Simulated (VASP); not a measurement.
# BaNa2MnP2O8 (P-3m1) in VASP: a series of runs, part 2 of 2

VASP 6.6.1. The steps go on from the part before.

## (3) Single point, r2SCAN, collinear spin, ferromagnetic start

This run uses another cell than the first one, of 13.13 Å³/atom.

Input file POSCAR:

```
BaNa2MnP2O8
1.0
    5.4538286485      0.0000000000      0.0000000000
   -2.7269143243      4.7231541575      0.0000000000
    0.0000000000      0.0000000000      7.1350830893
Na Ba Mn P O
2 1 1 2 8
Direct
    0.3333333333      0.6666666667      0.1883941112
    0.6666666667      0.3333333333      0.8116058888
    0.0000000000      0.0000000000      0.5000000000
    0.0000000000      0.0000000000      0.0000000000
    0.3333333333      0.6666666667      0.7345411057
    0.6666666667      0.3333333333      0.2654588943
    0.3333333333      0.6666666667      0.5203232106
    0.6666666667      0.3333333333      0.4796767894
    0.8203203104      0.6406406208      0.1888544915
    0.8203203104      0.1796796896      0.1888544915
    0.3593593792      0.1796796896      0.1888544915
    0.1796796896      0.3593593792      0.8111455085
    0.1796796896      0.8203203104      0.8111455085
    0.6406406208      0.8203203104      0.8111455085
```

Input file INCAR.step1:

```
ALGO = Normal
EDIFF = 1E-5
ENCUT = 660
GGA = PE
GGA_COMPAT = False
ISMEAR = 0
ISPIN = 2
KPAR = 4
LASPH = True
LCHARG = False
LMAXMIX = 4
LREAL = False
LWAVE = True
MAGMOM = 0 0 0 5 0 0 0 0 0 0 0 0 0 0
NBANDS = 64
NELM = 200
PREC = Accurate
SIGMA = 0.05
```

Input file INCAR.step2:

```
ALGO = Normal
EDIFF = 1E-6
ENCUT = 660
GGA_COMPAT = False
ISIF = 2
ISMEAR = 0
ISPIN = 2
ISTART = 1
KPAR = 4
LASPH = True
LCHARG = False
LMAXMIX = 4
LMIXTAU = True
LORBIT = 11
LREAL = False
LWAVE = False
MAGMOM = 0 0 0 5 0 0 0 0 0 0 0 0 0 0
METAGGA = R2SCAN
NBANDS = 64
NELM = 200
PREC = Accurate
SIGMA = 0.05
```

Input file KPOINTS:

```
k-points
0
Gamma
  4 4 4
```

Potentials or basis: VASP PAW PBE potentials, release 64 (Na_pv, Ba_sv, Mn_pv, P, O).

The run is started by

```
$ cat potpaw_PBE.64/Na_pv/POTCAR potpaw_PBE.64/Ba_sv/POTCAR potpaw_PBE.64/Mn_pv/POTCAR potpaw_PBE.64/P/POTCAR potpaw_PBE.64/O/POTCAR > POTCAR
$ cp INCAR.step1 INCAR
$ mpirun -np 4 vasp_std > vasp.out
$ cp INCAR.step2 INCAR
$ mpirun -np 4 vasp_std > vasp.out
```

OUTCAR:

```text
EDIFF = 1E-6
   ENCUT = 660
   ISIF = 2
   ISMEAR = 0
   ISPIN = 2
   ISTART = 1
   LASPH = True
   LORBIT = 11
   LREAL = False
   METAGGA = R2SCAN
   NELM = 200
   PREC = Accurate

 ion  position               nearest neighbor table
   1  0.333  0.667  0.188-   7 2.37
   2  0.667  0.333  0.812-   8 2.37
   3  0.000  0.000  0.500-  11 2.79  14 2.79  12 2.79   9 2.79  13 2.79  10 2.79   7 3.15   8 3.15
                             8 3.15   7 3.15   8 3.15   7 3.15   5 3.57   6 3.57   5 3.57   6 3.57
   4  0.000  0.000  0.000-  11 2.17  14 2.17  12 2.17   9 2.17  13 2.17  10 2.17   3 3.57   3 3.57

   5  0.333  0.667  0.735-   7 1.53  13 1.55  14 1.55  12 1.55   3 3.57   3 3.57   3 3.57
   6  0.667  0.333  0.265-   8 1.53  10 1.55  11 1.55   9 1.55   3 3.57   3 3.57   3 3.57
   7  0.333  0.667  0.520-   5 1.53   1 2.37   3 3.15   3 3.15   3 3.15
   8  0.667  0.333  0.480-   6 1.53   2 2.37   3 3.15   3 3.15   3 3.15
   9  0.820  0.641  0.189-   6 1.55   4 2.17   3 2.79
  10  0.820  0.180  0.189-   6 1.55   4 2.17   3 2.79
  11  0.359  0.180  0.189-   6 1.55   4 2.17   3 2.79
  12  0.180  0.359  0.811-   5 1.55   4 2.17   3 2.79
  13  0.180  0.820  0.811-   5 1.55   4 2.17   3 2.79
  14  0.641  0.820  0.811-   5 1.55   4 2.17   3 2.79

  LATTYP: Found a hexagonal cell.
 ALAT       =     5.4538286485
 C/A-ratio  =     1.3082704920

  Lattice vectors:

 A1 = (   5.4538286485,   0.0000000000,   0.0000000000)
 A2 = (  -2.7269143243,   4.7231541575,   0.0000000000)
 A3 = (   0.0000000000,   0.0000000000,   7.1350830893)

Analysis of symmetry for initial positions (statically):
=====================================================================
 Subroutine PRICEL returns:
 Original cell was already a primitive cell.
[... 1826 lines left out ...]
  --------------------------------------------------------------------------------------
  -------------------------------------------------------------------------------------
  Total       -3.5652315     -3.5652315     -3.3082368      0.0000000      0.0000000      0.0000000
  in kB      -31.0789028    -31.0789028    -28.8386235      0.0000000      0.0000000      0.0000000
  external PRESSURE =     -30.3321431 kB  Pullay stress =       0.0000000 kB

 VOLUME and BASIS-vectors are now :
 -----------------------------------------------------------------------------
  energy-cutoff  :      660.00
  volume of cell :      183.79
      direct lattice vectors                 reciprocal lattice vectors
     5.453828649  0.000000000  0.000000000     0.183357429  0.105861461  0.000000000
    -2.726914324  4.723154157  0.000000000     0.000000000  0.211722922  0.000000000
     0.000000000  0.000000000  7.135083089     0.000000000  0.000000000  0.140152537

 POSITION                                       TOTAL-FORCE (eV/Angst)
 -----------------------------------------------------------------------------------
     -0.00000      3.14877      1.34421        -0.000000      0.000000      0.019109
      2.72691      1.57438      5.79088         0.000000      0.000000     -0.019109
      0.00000      0.00000      3.56754         0.000000      0.000000     -0.000000
      0.00000      0.00000      0.00000         0.000000      0.000000     -0.000000
     -0.00000      3.14877      5.24101        -0.000000      0.000000      0.059970
      2.72691      1.57438      1.89407         0.000000      0.000000     -0.059970
     -0.00000      3.14877      3.71255         0.000000      0.000000      0.105566
      2.72691      1.57438      3.42253         0.000000      0.000000     -0.105566
      2.72691      3.02584      1.34749         0.000000     -0.161227      0.022495
      3.98392      0.84865      1.34749        -0.139627      0.080614      0.022495
      1.46991      0.84865      1.34749         0.139627      0.080614      0.022495
     -0.00000      1.69731      5.78759        -0.000000      0.161227     -0.022495
     -1.25700      3.87450      5.78759         0.139627     -0.080614     -0.022495
      1.25700      3.87450      5.78759        -0.139627     -0.080614     -0.022495
 -----------------------------------------------------------------------------------
    total drift:                               -0.000000      0.000000     -0.000000

  FREE ENERGIE OF THE ION-ELECTRON SYSTEM (eV)
  ---------------------------------------------------
  free  energy   TOTEN  =      -151.0898320709 eV

  energy  without entropy=     -151.0898320709  energy(sigma->0) =     -151.08983207

 total charge

# of ion       s       p       d       tot
------------------------------------------
    1        0.025   5.973   0.000   5.999
    2        0.025   5.973   0.000   5.999
    3        2.007   5.655   0.206   7.868
    4        0.166   6.147   4.942  11.254
    5        0.899   1.502   0.000   2.401
    6        0.899   1.502   0.000   2.401
    7        1.565   3.598   0.000   5.162
    8        1.565   3.598   0.000   5.162
    9        1.560   3.623   0.000   5.183
   10        1.560   3.623   0.000   5.183
   11        1.560   3.623   0.000   5.183
   12        1.560   3.623   0.000   5.183
   13        1.560   3.623   0.000   5.183
   14        1.560   3.623   0.000   5.183
--------------------------------------------------
tot         16.512  55.683   5.148  77.344

 magnetization (x)

# of ion       s       p       d       tot
------------------------------------------
    1       -0.000  -0.000   0.000  -0.000
    2       -0.000  -0.000   0.000  -0.000
    3       -0.000  -0.000  -0.000  -0.000
    4        0.016   0.018   4.548   4.581
    5        0.006   0.010   0.000   0.016
    6        0.006   0.010   0.000   0.016
    7        0.001   0.007   0.000   0.008
    8        0.001   0.007   0.000   0.008
    9        0.006   0.021   0.000   0.027
   10        0.006   0.021   0.000   0.027
   11        0.006   0.021   0.000   0.027
   12        0.006   0.021   0.000   0.027
   13        0.006   0.021   0.000   0.027
   14        0.006   0.021   0.000   0.027
--------------------------------------------------
tot          0.065   0.176   4.547   4.788
```

It took 8.2 min on 4 MPI ranks of Intel Xeon Platinum 8488C (Sapphire Rapids), shared host; peak memory 0.77 GiB.

Results:

| Item | Value |
| --- | --- |
| Free energy | -151.0898 eV |
| Pressure | -3.0 GPa |
| Largest force | 0.163 eV/Å |
| Band gap on the k mesh | 3.58 eV (least direct gap 3.64 eV) |
| Net moment | 5.00 μB per cell |
| Site moments | Na -0.00; Ba -0.00; Mn +4.58; P +0.02; O +0.01, +0.03 (each value once) μB |
| Valence electrons inside the program's atomic spheres | Na 6.00; Ba 7.87; Mn 11.25; P 2.40; O 5.16, 5.18 (each value once) |

Forces on the atoms (eV/Å):
```
Na   0.000  0.000  0.019
Na   0.000  0.000 -0.019
Ba   0.000  0.000  0.000
Mn   0.000  0.000  0.000
P    0.000  0.000  0.060
P    0.000  0.000 -0.060
O    0.000  0.000  0.106
O    0.000  0.000 -0.106
O    0.000 -0.161  0.022
O   -0.140  0.081  0.022
O    0.140  0.081  0.022
O    0.000  0.161 -0.022
O    0.140 -0.081 -0.022
O   -0.140 -0.081 -0.022
```

Caveat: the cell stands under tension; the PAW data sets were made with another functional, which shifts forces and pressure a little; spin-orbit coupling is left out, which moves the levels of the heavy elements; a cell with one magnetic atom can't hold antiferromagnetic order, which such compounds often take.

## (4) Single point, r2SCAN

Input file POSCAR:

```
BaNa2MnP2O8
1.0
    5.4099033088      0.0000000000      0.0000000000
   -2.7049516544      4.6851136975      0.0000000000
    0.0000000000      0.0000000000      7.0308243168
Na Ba Mn P O
2 1 1 2 8
Direct
    0.3333333333      0.6666666667      0.1821852436
    0.6666666667      0.3333333333      0.8178147564
    0.0000000000      0.0000000000      0.5000000000
    0.0000000000      0.0000000000      0.0000000000
    0.3333333333      0.6666666667      0.7323290723
    0.6666666667      0.3333333333      0.2676709277
    0.3333333333      0.6666666667      0.5153050611
    0.6666666667      0.3333333333      0.4846949389
    0.8207863010      0.6415726020      0.1889473116
    0.8207863010      0.1792136990      0.1889473116
    0.3584273980      0.1792136990      0.1889473116
    0.1792136990      0.3584273980      0.8110526884
    0.1792136990      0.8207863010      0.8110526884
    0.6415726020      0.8207863010      0.8110526884
```

Input file INCAR.step1:

```
SYSTEM = BaNa2MnP2O8
  PREC = Accurate
  ENCUT = 660
  ISMEAR = 0
  SIGMA = 0.05
  LREAL = .FALSE.
  LASPH = .TRUE.
  NELM = 120
  NBANDS = 60
  GGA = PE
  ALGO = Normal
  EDIFF = 1E-5
  LWAVE = .TRUE.
  LCHARG = .FALSE.
  GGA_COMPAT = .FALSE.
```

Input file INCAR.step2:

```
SYSTEM = BaNa2MnP2O8
  PREC = Accurate
  ENCUT = 660
  EDIFF = 1E-6
  ISMEAR = 0
  SIGMA = 0.05
  LREAL = .FALSE.
  LASPH = .TRUE.
  NELM = 120
  ALGO = Normal
  ISIF = 2
  LWAVE = .FALSE.
  LCHARG = .TRUE.
  METAGGA = R2SCAN
  LMIXTAU = .TRUE.
  LELF = .TRUE.
  LVHAR = .TRUE.
  NBANDS = 60
  ISTART = 1
  GGA_COMPAT = .FALSE.
```

Input file KPOINTS:

```
regular mesh
0
G
  4 4 4
  0 0 0
```

The run is started by

```
$ cat potpaw_PBE.64/Na_pv/POTCAR potpaw_PBE.64/Ba_sv/POTCAR potpaw_PBE.64/Mn_pv/POTCAR potpaw_PBE.64/P/POTCAR potpaw_PBE.64/O/POTCAR > POTCAR
$ cp INCAR.step1 INCAR
$ mpirun -np 1 vasp_std > vasp.out
$ cp INCAR.step2 INCAR
$ mpirun -np 1 vasp_std > vasp.out
```

It took 12 min on 1 thread of AMD EPYC 7R13 (Zen 3), shared host; peak memory 0.5 GiB.

It converged, with:

```yaml
Free_energy: -147.3721 eV
Pressure: -5.5 GPa
Largest_force: 0.570 eV/Å
Band_gap_on_the_k_mesh: zero (an odd number of electrons rules out a gap without spin polarisation)
```

Forces on the atoms (eV/Å):
```
Na   0.000  0.000 -0.121
Na   0.000  0.000  0.121
Ba   0.000  0.000  0.000
Mn   0.000  0.000  0.000
P    0.000  0.000  0.542
P    0.000  0.000 -0.542
O    0.000  0.000  0.308
O    0.000  0.000 -0.308
O    0.000  0.479 -0.310
O    0.415 -0.240 -0.310
O   -0.415 -0.240 -0.310
O    0.000 -0.479  0.310
O   -0.415  0.240  0.310
O    0.415  0.240  0.310
```

Stress tensor (GPa, compression positive):
```
-5.03  0.00  0.00
 0.00 -5.03  0.00
 0.00  0.00 -6.38
```

Levels at points of the mesh, in eV from the Fermi level:
```tsv
k point	band 44	band 45	band 46	band 47	band 48	band 49	band 50	band 51	band 52	band 53
(0.00, 0.00, 0.00)	-2.96	-2.77	-0.37	-0.21	-0.21	1.98	1.98	2.99	5.00	5.66
(0.50, 0.00, 0.00)	-2.90	-2.83	-0.23	-0.02	0.02	1.70	1.99	4.79	5.16	5.51
(0.00, 0.00, 0.50)	-2.84	-2.78	-0.31	-0.20	-0.20	1.98	1.98	4.19	4.19	5.40
(0.50, 0.00, 0.50)	-3.05	-2.97	-0.23	-0.02	0.07	1.70	2.00	4.72	4.93	5.52
```

Caveat: the cell stands under tension; the PAW data sets were made with another functional, which shifts forces and pressure a little; spin-orbit coupling is left out, which moves the levels of the heavy elements; an odd number of electrons without spin polarisation forces a metal; a magnetic or distorted state may lie lower; the run has no spin polarisation; semilocal functionals often make such compounds metallic where correlation or magnetic order opens a gap, which also shifts bond lengths. Spin polarisation is off, so any magnetic state and its effect on volume and gap are missing.

## (5) The runs side by side

| spin | cell | gap on the mesh (eV) | pressure (GPa) | moment (μB) | largest force (eV/Å) |
| --- | --- | --- | --- | --- | --- |
| collinear, ferromagnetic start | a = 5.410, b = 5.410, c = 7.031 Å, angles 90.0, 90.0, 120.0°, 14 atoms, atomic positions A | 3.45 | -0.6 | 5.00 | 0.17 |
| collinear, ferromagnetic start | a = 5.454, b = 5.454, c = 7.135 Å, angles 90.0, 90.0, 120.0°, 14 atoms, atomic positions B | 3.58 | -3.0 | 5.00 | 0.16 |
| off | a = 5.410, b = 5.410, c = 7.031 Å, angles 90.0, 90.0, 120.0°, 14 atoms, atomic positions A | none | -5.5 | - | 0.57 |

Alike in all rows: task single point; level r2SCAN; potentials or basis VASP PAW PBE potentials, release 64 (Na_pv, Ba_sv, Mn_pv, P, O); k mesh 4 × 4 × 4; cutoff (eV) 660; smearing gaussian 0.05 eV.

Caveats: the PAW data sets were made with another functional, which shifts forces and pressure a little; spin-orbit coupling is left out, which moves the levels of the heavy elements; a cell with one magnetic atom can't hold antiferromagnetic order, which such compounds often take (at least some runs); the cell stands under tension (at least some runs); an odd number of electrons without spin polarisation forces a metal (at least some runs); a magnetic or distorted state may lie lower (at least some runs); semilocal functionals often make such compounds metallic where correlation or magnetic order opens a gap, which also shifts bond lengths (at least some runs).

Total energies depend on the potentials used, so only differences within one code and one set of settings carry meaning.
